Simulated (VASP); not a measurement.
Wanted: the native input for a VASP 6.6.1 run.

```yaml
Task: single point
Functional: r2SCAN
Potentials_or_basis: VASP PAW PBE potentials, release 64 (Al, Ru_pv)
Cutoff: 550 eV
k_mesh: 14 × 14 × 14
Occupations: methfessel-paxton, width 0.05 eV
Spin: no spin polarisation
Dipole_correction: no
Further_INCAR_settings: ALGO = Normal; EDIFF = 1e-06; NBANDS = 16
```

The system is AlRu.

```
Al Ru
1.0
     2.99160    0.00000    0.00000
     0.00000    2.99160    0.00000
     0.00000    0.00000    2.99160
Al Ru
1 1
Direct
  0.00000 0.00000 0.00000
  0.50000 0.50000 0.50000
```

These files were run (other wordings do the same):

POSCAR

```
AlRu
1.0
    2.9916000000      0.0000000000      0.0000000000
    0.0000000000      2.9916000000      0.0000000000
    0.0000000000      0.0000000000      2.9916000000
Al Ru
1 1
Direct
    0.0000000000      0.0000000000      0.0000000000
    0.5000000000      0.5000000000      0.5000000000
```

INCAR.step1

```
ALGO     = Normal         # electronic algorithm
EDIFF    = 1E-5           # SCF threshold, eV
ENCUT    = 550            # plane-wave cutoff, eV
GGA      = PE             # functional
GGA_COMPAT= False        
ISMEAR   = 1              # smearing method
LASPH    = True           # aspherical terms in the spheres
LCHARG   = False          # write CHGCAR
LREAL    = False          # projectors in reciprocal space
LWAVE    = True           # write WAVECAR
NBANDS   = 16             # bands
NELM     = 120            # most SCF steps
PREC     = Accurate       # precision mode
SIGMA    = 0.05           # smearing width, eV
```

INCAR.step2

```
ALGO     = Normal         # electronic algorithm
EDIFF    = 1E-6           # SCF threshold, eV
ENCUT    = 550            # plane-wave cutoff, eV
GGA_COMPAT= False        
ISIF     = 2              # what is computed and relaxed
ISMEAR   = 1              # smearing method
ISTART   = 1            
LASPH    = True           # aspherical terms in the spheres
LCHARG   = False          # write CHGCAR
LMIXTAU  = True         
LREAL    = False          # projectors in reciprocal space
LWAVE    = False          # write WAVECAR
METAGGA  = R2SCAN         # meta-GGA
NBANDS   = 16             # bands
NELM     = 120            # most SCF steps
PREC     = Accurate       # precision mode
SIGMA    = 0.05           # smearing width, eV
```

KPOINTS

```
k-points
0
Gamma
  14 14 14
```

Potentials or basis: VASP PAW PBE potentials, release 64 (Al, Ru_pv).

Launch:

```bash
$ cat potpaw_PBE.64/Al/POTCAR potpaw_PBE.64/Ru_pv/POTCAR > POTCAR
$ cp INCAR.step1 INCAR
$ mpirun -np 1 vasp_std > vasp.out
$ cp INCAR.step2 INCAR
$ mpirun -np 1 vasp_std > vasp.out
```

Results of the run:

The pressure is -1.9 GPa and the band gap on the k mesh is zero (an odd number of electrons rules out a gap without spin polarisation).

Caveat: the PAW data sets were made with another functional, which shifts forces and pressure a little.

Run time: 96 s on 1 thread of Intel Xeon 8481C (shared host), peak memory 0.18 GiB.
